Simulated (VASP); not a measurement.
A run of VASP 6.6.1 is set up as follows.

Contents of INCAR:

```
PREC = Accurate
ENCUT = 500
EDIFF = 1E-6
ISMEAR = -1
SIGMA = 0.05
LREAL = F
LASPH = T
NELM = 120
ALGO = Normal
ISIF = 2
LWAVE = F
LCHARG = F
NBANDS = 26
GGA_COMPAT = F
```

The input KPOINTS:

```
regular mesh
0
Gamma
  7 7 4
```

File POSCAR:

```
AgI
1.0
    4.6504016635      0.0000000000      0.0000000000
   -2.3252008318      4.0273659785      0.0000000000
    0.0000000000      0.0000000000      7.6189587167
I Ag
2 2
Direct
    0.3333333333      0.6666666667      0.5000000000
    0.6666666667      0.3333333333      0.0000000000
    0.3333333333      0.6666666667      0.1300000000
    0.6666666667      0.3333333333      0.6300000000
```

Potentials or basis: VASP PAW LDA potentials, release 64 (I, Ag).

Command:

```console
$ cat potpaw_LDA.64/I/POTCAR potpaw_LDA.64/Ag/POTCAR > POTCAR
$ mpirun -np 1 vasp_std > vasp.out
```

Q: What does it give for the pressure?

A: -3.4 GPa.

Q: What does it give for the largest force?

A: 0.065 eV/Å.

Q: What does it give for the band gap on the k mesh?

A: 1.12 eV.

Stress tensor (GPa, compression positive):
```
-3.45  0.00  0.00
 0.00 -3.45  0.00
 0.00  0.00 -3.22
```

Caveat: the cell stands under tension; spin-orbit coupling is left out, which moves the levels of the heavy elements.

The LDA single point behind this (4 atoms in its input) took 2 min of wall time on one MPI rank of Intel Xeon 8259CL. The host was shared with other jobs.
